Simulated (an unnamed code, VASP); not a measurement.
Two plane-wave programs on Na

File INCAR:

```
PREC = Accurate
ENCUT = 520
EDIFF = 1E-6
ISMEAR = 0
SIGMA = 0.15
LREAL = F
LASPH = T
NELM = 60
ALGO = Normal
ISIF = 2
LWAVE = F
LCHARG = T
GGA = PS
LELF = T
LVHAR = T
NBANDS = 10
```

The input KPOINTS:

```
regular mesh
0
Gamma
  16 16 16
```

File POSCAR:

```
Na
1.0
   -1.8014500000      1.8014500000      2.6991500000
    1.8014500000     -1.8014500000      2.6991500000
    1.8014500000      1.8014500000     -2.6991500000
Na
1
Direct
    0.0000000000      0.0000000000      0.0000000000
```

Input for the unnamed code:

```yaml
crystal:
  lattice:
    - [-1.80145, 1.80145, 2.69915]
    - [1.80145, -1.80145, 2.69915]
    - [1.80145, 1.80145, -2.69915]
  atoms:
    - { symbol: Na, position: [0.0, 0.0, 0.0] }
basis:
  ecutwfc: 520.0
kpoints:
  mp_grid: { grid: [16, 16, 16] }
hamiltonian:
  xc: pbesol
scf:
  occupations: { method: gaussian, width: 0.15 }
output:
  forces: true
  stress: true
  eigenvalues: true
```

Alike in both runs: task single point; functional PBEsol; k mesh 16 × 16 × 16; occupations gaussian, width 0.15 eV; no spin polarisation.

```csv
,VASP,unnamed code
version,VASP 6.6.1,unnamed code
potentials or method,"VASP PAW PBE potentials, release 64 (Na_pv)","scalar-relativistic, plane waves, PAW"
plane-wave cutoff (eV),520,520
valence electrons in the cell,7,9
```

|  | VASP | unnamed code | unnamed code less VASP |
| --- | --- | --- | --- |
| gap on the k mesh at the Fermi level (eV) | none | none | - |
| pressure (GPa) | 0.3 | 0.3 | +0.03 |
| traceless stress, the component that is largest in VASP (GPa) | -0.15 | -0.15 | +0.002 |

VASP's potentials were made for PBE, not for PBEsol. A gap of «none» marks a metal or a gap that the smearing closes. With one functional, cell and mesh, what is left measures potentials, basis and numerics. VASP's potentials hold 7 valence electrons a cell and the unnamed code's 9, so a difference there can come from the potentials and not from the codes.

How long it took:

|  | unnamed code | VASP |
| --- | --- | --- |
| wall time | 6.6 s | not given |
| run on | 1 thread | 1 core |
| processor | Arm Neoverse V1 | AMD EPYC 7R43 (Zen 3) |
| launch command | `dft run input.yaml --threads 1 --pin off --max-ram 2048MiB --backend cpu --events-out ev --progress --plain --runs-dir out` | `mpirun -np 1 vasp_std > vasp.out` |

Each time is that of a single run on a host shared with other jobs, which can slow it. A run may also have computed things that aren't shown. The unnamed code was a development build.
